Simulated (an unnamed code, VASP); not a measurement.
**Two plane-wave programs on SiO2**

```
Si O
1.0
     4.45290    0.00000    0.00000
     0.00000    4.45290    0.00000
     0.00000    0.00000    2.46557
Si O
2 4
Direct
  0.50000 0.50000 0.50000
  0.00000 0.00000 0.00000
  0.69443 0.69443 0.00000
  0.19443 0.80557 0.50000
  0.30557 0.30557 0.00000
  0.80557 0.19443 0.50000
```

Alike in both runs: task single point; functional LDA; k mesh 6 × 6 × 10; occupations gaussian, width 0.05 eV; no spin polarisation.

|  | VASP | unnamed code |
| --- | --- | --- |
| version | VASP 6.6.1 | unnamed code |
| potentials or method | VASP PAW LDA potentials, release 64 (Si, O), cutoff 520 eV | scalar-relativistic, plane waves, PAW |
| valence electrons in the cell | 32 | 32 |

|  | VASP | unnamed code | unnamed code less VASP |
| --- | --- | --- | --- |
| gap on the k mesh at the Fermi level (eV) | 4.86 | 4.89 | +0.021 |
| least direct gap on the mesh (eV) | 4.86 | 4.89 | +0.021 |
| pressure (GPa) | -7.3 | -8.3 | -1.03 |
| traceless stress, the component that is largest in VASP (GPa) | 47.20 | 46.19 | -1.009 |
| rms of the force components (eV/Å) | 0.716 | 0.758 | +0.0415 |

LDA's correlation is that of Perdew and Zunger in VASP and of Perdew and Wang (1992) in the unnamed code. Atom by atom the forces differ by 0.042 eV/Å (rms over components).

How long it took:

- unnamed code: 6.9 s of wall time on 2 threads of an Arm Neoverse N1, started by `dft run input.yaml --threads 2 --pin off --max-ram 4096MiB --backend cpu --events-out ev --progress --plain --runs-dir out`.

Each time is that of a single run on a host shared with other jobs, which can slow it. A time includes anything else that the run computed. The unnamed code was a development build. These times show the scale of the cost.
